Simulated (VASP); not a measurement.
# GaP (F-43m) in VASP: a series of runs

The runs below take GaP through single point, with r2SCAN.

All numbers are computed with VASP 6.6.1; they aren't measurements. Logs are shortened: lines on timing, memory, paths and dates and some standing lists are left out, and cuts for length are marked.

### Step 1. The cell of the first run

Symmetry: F-43m, No. 216, cubic system. The conventional cell has a = 5.451 Å, b = 5.451 Å, c = 5.451 Å, α = 90.00°, β = 90.00°, γ = 90.00°. Ga (site symmetry -43m) has 4 P at 2.36 Å within 3.1 Å. Within 3.1 Å of P (site symmetry -43m) lie 4 Ga at 2.36 Å.

### Step 2. Single point, r2SCAN

POSCAR

```
GaP
1.0
    0.0000000000      2.7255000000      2.7255000000
    2.7255000000      0.0000000000      2.7255000000
    2.7255000000      2.7255000000      0.0000000000
Ga P
1 1
Direct
    0.0000000000      0.0000000000      0.0000000000
    0.2500000000      0.2500000000      0.2500000000
```

INCAR.step1

```
PREC = Accurate
ENCUT = 550
ISMEAR = 0
SIGMA = 0.01
LREAL = F
LASPH = T
NELM = 120
NBANDS = 16
GGA = PE
ALGO = Normal
EDIFF = 1E-5
LWAVE = T
LCHARG = F
GGA_COMPAT = F
```

INCAR.step2

```
PREC = Accurate
ENCUT = 550
EDIFF = 1E-6
ISMEAR = 0
SIGMA = 0.01
LREAL = F
LASPH = T
NELM = 120
ALGO = Normal
ISIF = 2
LWAVE = F
LCHARG = F
METAGGA = R2SCAN
LMIXTAU = T
NBANDS = 16
ISTART = 1
GGA_COMPAT = F
```

KPOINTS

```
Automatic mesh
0
Gamma
  8 8 8
```

Potentials or basis: VASP PAW PBE potentials, release 64 (Ga_d, P).

The run is started by

```console
$ cat potpaw_PBE.64/Ga_d/POTCAR potpaw_PBE.64/P/POTCAR > POTCAR
$ cp INCAR.step1 INCAR
$ mpirun -np 1 vasp_std > vasp.out
$ cp INCAR.step2 INCAR
$ mpirun -np 1 vasp_std > vasp.out
```

OUTCAR:

```text
PREC = Accurate
   ENCUT = 550
   EDIFF = 1E-6
   ISMEAR = 0
   LREAL = F
   LASPH = T
   NELM = 120
   ISIF = 2
   METAGGA = R2SCAN
   ISTART = 1

 ion  position               nearest neighbor table
   1  0.000  0.000  0.000-   2 2.36   2 2.36   2 2.36   2 2.36
   2  0.250  0.250  0.250-   1 2.36   1 2.36   1 2.36   1 2.36

  LATTYP: Found a face centered cubic cell.
 ALAT       =     5.4510000000

  Lattice vectors:

 A1 = (   0.0000000000,   2.7255000000,   2.7255000000)
 A2 = (   2.7255000000,   0.0000000000,   2.7255000000)
 A3 = (   2.7255000000,   2.7255000000,   0.0000000000)

Analysis of symmetry for initial positions (statically):
=====================================================================
 Subroutine PRICEL returns:
 Original cell was already a primitive cell.

 Routine SETGRP: Setting up the symmetry group for a
 face centered cubic supercell.

 Subroutine GETGRP returns: Found 24 space group operations
 (whereof 24 operations were pure point group operations)
 out of a pool of 48 trial point group operations.

The static configuration has the point symmetry T_d .

Analysis of symmetry for dynamics (positions and initial velocities):
=====================================================================
 Subroutine PRICEL returns:
 Original cell was already a primitive cell.

 Routine SETGRP: Setting up the symmetry group for a
 face centered cubic supercell.

 Subroutine GETGRP returns: Found 24 space group operations
 (whereof 24 operations were pure point group operations)
 out of a pool of 48 trial point group operations.

The dynamic configuration has the point symmetry T_d .

 Subroutine INISYM returns: Found 24 space group operations
 (whereof 24 operations are pure point group operations),
 and found     1 'primitive' translations

----------------------------------------------------------------------------------------

                                     Primitive cell

  volume of cell :      40.4919

  direct lattice vectors                    reciprocal lattice vectors
     0.000000000  2.725500000  2.725500000    -0.183452578  0.183452578  0.183452578
     2.725500000  0.000000000  2.725500000     0.183452578 -0.183452578  0.183452578
     2.725500000  2.725500000  0.000000000     0.183452578  0.183452578 -0.183452578

  length of vectors
     3.854439064  3.854439064  3.854439064     0.317749185  0.317749185  0.317749185

  position of ions in fractional coordinates (direct lattice)
     0.000000000  0.000000000  0.000000000
     0.250000000  0.250000000  0.250000000

  ion indices of the primitive-cell ions
   primitive index   ion index
                 1           1
                 2           2

----------------------------------------------------------------------------------------

 KPOINTS: Automatic mesh

Automatic generation of k-mesh.
 Grid dimensions read from file:
 generate k-points for:    8    8    8

 Generating k-lattice:

  Cartesian coordinates                     Fractional coordinates (reciprocal lattice)
    -0.022931572  0.022931572  0.022931572     0.125000000  0.000000000  0.000000000
     0.022931572 -0.022931572  0.022931572     0.000000000  0.125000000  0.000000000
     0.022931572  0.022931572 -0.022931572     0.000000000  0.000000000  0.125000000

  Length of vectors
     0.039718648  0.039718648  0.039718648

  Shift w.r.t. Gamma in fractional coordinates (k-lattice)
     0.000000000  0.000000000  0.000000000

 Subroutine IBZKPT returns following result:
 ===========================================

 Found     29 irreducible k-points:

 Following reciprocal coordinates:
            Coordinates               Weight
  0.000000  0.000000  0.000000      1.000000
  0.125000  0.000000  0.000000      8.000000
  0.250000  0.000000  0.000000      8.000000
  0.375000  0.000000  0.000000      8.000000
  0.500000  0.000000  0.000000      4.000000
  0.125000  0.125000  0.000000      6.000000
[... 16 lines left out ...]
  0.500000  0.250000  0.125000     48.000000
 -0.375000  0.250000  0.125000     24.000000
 [... further k-points ...]
   k-points           NKPTS =     29   k-points in BZ     NKDIM =     29   number of bands    NBANDS=     16
   number of dos      NEDOS =    301   number of ions     NIONS =      2
   total plane-waves  NPLWV =  27000
   dimension x,y,z NGX =    30 NGY =   30 NGZ =   30
   dimension x,y,z NGXF=    60 NGYF=   60 NGZF=   60
   ions per type =               1   1
   NGX,Y,Z   is equivalent  to a cutoff of  12.94, 12.94, 12.94 a.u.
   NGXF,Y,Z  is equivalent  to a cutoff of  25.88, 25.88, 25.88 a.u.
 SYSTEM =  unknown system
   PREC   = accura    normal or accurate (medium, high low for compatibility)
   ISTART =      1    job   : 0-new  1-cont  2-samecut
   ICHARG =      0    charge: 1-file 2-atom 10-const
   ISPIN  =      1    spin polarized calculation?
   LNONCOLLINEAR =      F non collinear calculations
   LSORBIT =      F    spin-orbit coupling
   LASPH  =      T    aspherical Exc in radial PAW
   ENCUT  =  550.0 eV  40.42 Ry    6.36 a.u.   7.37  7.37  7.37*2*pi/ulx,y,z
   NELM   =    120;   NELMIN=  2; NELMDL=  0     # of ELM steps
   EDIFF  = 0.1E-05   stopping-criterion for ELM
   LREAL  =      F    real-space projection
   EDIFFG = 0.1E-04   stopping-criterion for IOM
   NSW    =      0    number of steps for IOM
   IBRION =     -1    ionic relax: 0-MD 1-quasi-New 2-CG
   NFREE  =      0    steps in history (QN), initial steepest desc. (CG)
   ISIF   =      2    stress and relaxation
   ISYM   =      2    0-nonsym 1-usesym 2-fastsym
   POTIM  = 0.5000    time-step for ionic-motion
   TEBEG  =    0.0;   TEEND  =   0.0 temperature during run
   PSTRESS=    0.0 pullay stress
   NELECT =      18.0000    total number of electrons
   NUPDOWN=      -1.0000    fix difference up-down
   EMIN   =  10.00;   EMAX   =-10.00  energy-range for DOS
   EFERMI =   0.00;   METHOD = LEGACY
   ISMEAR =     0;   SIGMA  =   0.01  broadening in eV -4-tet -1-fermi 0-gaus
   EFERMI_NEDOS =   21; number of points for ismear=-14 and -15
   IALGO  =     38    algorithm
   IMIX   =      4    mixing-type and parameters
     AMIX     =   0.40;   BMIX     =  1.00
     AMIX_MAG =   1.60;   BMIX_MAG =  1.00
  volume/ion in A,a.u.               =      20.25       136.63
  Fermi-wavevector in a.u.,A,eV,Ry     =   1.249423  2.361067 21.239480  1.561058
  Thomas-Fermi vector in A             =   2.383464
   LORBIT       =      0    0 simple, 1 ext, 2 COOP (PROOUT), +10 PAW based schemes
   METAGGA = R2SCAN    functional components
   LHFCALC =     F    Hartree Fock is set to
   AEXX    =    0.0000 exact exchange contribution
   IVDW    =     0    specifies the selected vdW correction
   LEPSILON=     F    determine dielectric tensor
   LRPA    =     F    only Hartree local field effects (RPA)
 non-spin polarized calculation
 Gauss-broadening in eV      SIGMA  =   0.01
  energy-cutoff  :      550.00
  volume of cell :       40.49
 maximum number of plane-waves:      1243
 NGX is ok and might be reduce to    30

 number of electron      17.9999989 magnetization

 Free energy of the ion-electron system (eV)
  ---------------------------------------------------
  ext. energy  EPLUGINS =         0.00000000
  ---------------------------------------------------
  free energy    TOTEN  =       -21.46301130 eV

  energy without entropy =      -21.46301130  energy(sigma->0) =      -21.46301130

 E-fermi :   4.5593     XC(G=0): -10.5475

 val. band max:        4.4592076045   @ k =   0.0000   0.0000   0.0000
 cond. band min:       6.3619139793   @ k =   0.3750   0.3750   0.0000
 fundamental gap:      1.9027063748
 Fermi energy:         4.5592951682

 k-point     1 :       0.0000    0.0000    0.0000
  band No.  band energies     occupation
      1     -10.5298      2.00000
      2     -10.5298      2.00000
      3     -10.5298      2.00000
      4     -10.4162      2.00000
      5     -10.4162      2.00000
      6      -8.5601      2.00000
[... 8 lines left out ...]
     15      14.7320      0.00000
     16      14.7320      0.00000

 k-point     2 :       0.1250    0.0000    0.0000
  band No.  band energies     occupation
      1     -10.5460      2.00000
      2     -10.5247      2.00000
      3     -10.5247      2.00000
      4     -10.4162      2.00000
      5     -10.4162      2.00000
      6      -8.3466      2.00000
[... 8 lines left out ...]
     15      14.1055      0.00000
     16      14.8317      0.00000

 k-point     3 :       0.2500    0.0000    0.0000
  band No.  band energies     occupation
      1     -10.5806      2.00000
      2     -10.5138      2.00000
      3     -10.5138      2.00000
      4     -10.4148      2.00000
      5     -10.4148      2.00000
      6      -7.7444      2.00000
[... 8 lines left out ...]
     15      13.9314      0.00000
     16      15.0188      0.00000

 k-point     4 :       0.3750    0.0000    0.0000
  band No.  band energies     occupation
      1     -10.6109      2.00000
      2     -10.5052      2.00000
      3     -10.5052      2.00000
      4     -10.4111      2.00000
      5     -10.4111      2.00000
      6      -6.9089      2.00000
[... 8 lines left out ...]
     15      15.2020      0.00000
     16      15.2020      0.00000
[... 324 lines left out ...]
 k-point    22 :       0.3750    0.2500    0.1250
  band No.  band energies     occupation
      1     -10.6064      2.00000
      2     -10.5008      2.00000
      3     -10.4966      2.00000
      4     -10.4275      2.00000
      5     -10.4065      2.00000
      6      -7.2340      2.00000
[... 8 lines left out ...]
     15      16.2151      0.00000
     16      17.6342      0.00000

 k-point    23 :       0.5000    0.2500    0.1250
  band No.  band energies     occupation
      1     -10.6238      2.00000
      2     -10.4960      2.00000
      3     -10.4868      2.00000
      4     -10.4253      2.00000
      5     -10.4067      2.00000
      6      -6.4484      2.00000
[... 8 lines left out ...]
     15      16.6893      0.00000
     16      18.0019      0.00000

 k-point    24 :      -0.3750    0.2500    0.1250
  band No.  band energies     occupation
      1     -10.6302      2.00000
      2     -10.4951      2.00000
      3     -10.4832      2.00000
      4     -10.4217      2.00000
      5     -10.4085      2.00000
      6      -5.9768      2.00000
[... 8 lines left out ...]
     15      17.1270      0.00000
     16      17.7084      0.00000

 [... further k-points ...]
[... 5 lines left out ...]
  --------------------------------------------------------------------------------------
  -------------------------------------------------------------------------------------
  Total       -0.0116387     -0.0116387     -0.0116387      0.0000000      0.0000000     -0.0000000
  in kB       -0.4605168     -0.4605168     -0.4605168      0.0000000      0.0000000     -0.0000000
  external PRESSURE =      -0.4605168 kB  Pullay stress =       0.0000000 kB

 VOLUME and BASIS-vectors are now :
 -----------------------------------------------------------------------------
  energy-cutoff  :      550.00
  volume of cell :       40.49
      direct lattice vectors                 reciprocal lattice vectors
     0.000000000  2.725500000  2.725500000    -0.183452578  0.183452578  0.183452578
     2.725500000  0.000000000  2.725500000     0.183452578 -0.183452578  0.183452578
     2.725500000  2.725500000  0.000000000     0.183452578  0.183452578 -0.183452578

 POSITION                                       TOTAL-FORCE (eV/Angst)
 -----------------------------------------------------------------------------------
      0.00000      0.00000      0.00000         0.000000     -0.000000     -0.000000
      1.36275      1.36275      1.36275        -0.000000      0.000000      0.000000
 -----------------------------------------------------------------------------------
    total drift:                               -0.000002     -0.000002     -0.000002

  FREE ENERGIE OF THE ION-ELECTRON SYSTEM (eV)
  ---------------------------------------------------
  free  energy   TOTEN  =       -21.4630113049 eV

  energy  without entropy=      -21.4630113049  energy(sigma->0) =      -21.46301130
```

Run time: 89 s. Hardware: 1 thread of Intel Xeon 8481C, shared host; peak memory 0.18 GiB.

Results:

* Free energy: -21.4630 eV
* Pressure: 0.0 GPa
* Band gap on the k mesh: 1.90 eV (least direct gap 2.34 eV)

Caveat: the PAW data sets were made with another functional, which shifts forces and pressure a little. A k mesh can miss the band edges.

### Step 3. Single point, r2SCAN

POSCAR is that of step 2.

INCAR.step1

```
  ALGO = Normal
  EDIFF = 1E-5
  ENCUT = 550
  GGA = PE
  GGA_COMPAT = False
  ISMEAR = 0
  LASPH = True
  LCHARG = False
  LREAL = False
  LWAVE = True
  NBANDS = 16
  NELM = 120
  PREC = Accurate
  SIGMA = 0.02
```

INCAR.step2

```
  ALGO = Normal
  EDIFF = 1E-6
  ENCUT = 550
  GGA_COMPAT = False
  ISIF = 2
  ISMEAR = 0
  ISTART = 1
  LASPH = True
  LCHARG = False
  LMIXTAU = True
  LREAL = False
  LWAVE = False
  METAGGA = R2SCAN
  NBANDS = 16
  NELM = 120
  PREC = Accurate
  SIGMA = 0.02
```

KPOINTS

```
k-points
0
Gamma
  8 8 8
```

Potentials or basis: VASP PAW PBE potentials, release 64 (Ga_d, P).

The run is started by

```console
$ cat potpaw_PBE.64/Ga_d/POTCAR potpaw_PBE.64/P/POTCAR > POTCAR
$ cp INCAR.step1 INCAR
$ mpirun -np 1 vasp_std > vasp.out
$ cp INCAR.step2 INCAR
$ mpirun -np 1 vasp_std > vasp.out
```

Wall time 87 s (1 thread of Intel Xeon 8481C, shared host); peak memory 0.18 GiB.

Results (log left out):

- Free energy: -21.4630 eV
- Pressure: 0.0 GPa
- Band gap on the k mesh: 1.90 eV (least direct gap 2.34 eV)

Levels at points of the mesh, in eV from the valence-band top:
| k point | band 7 | band 8 | band 9 | band 10 | band 11 | band 12 |
| --- | --- | --- | --- | --- | --- | --- |
| (0.00, 0.00, 0.00) | 0.00 | 0.00 | 0.00 | 2.34 | 4.19 | 4.19 |
| (0.50, 0.00, 0.00) | -6.84 | -1.17 | -1.17 | 2.04 | 5.06 | 5.06 |
| (0.50, 0.50, 0.00) | -6.96 | -2.80 | -2.80 | 1.91 | 2.10 | 11.35 |

Caveat: the PAW data sets were made with another functional, which shifts forces and pressure a little. A k mesh can miss the band edges.
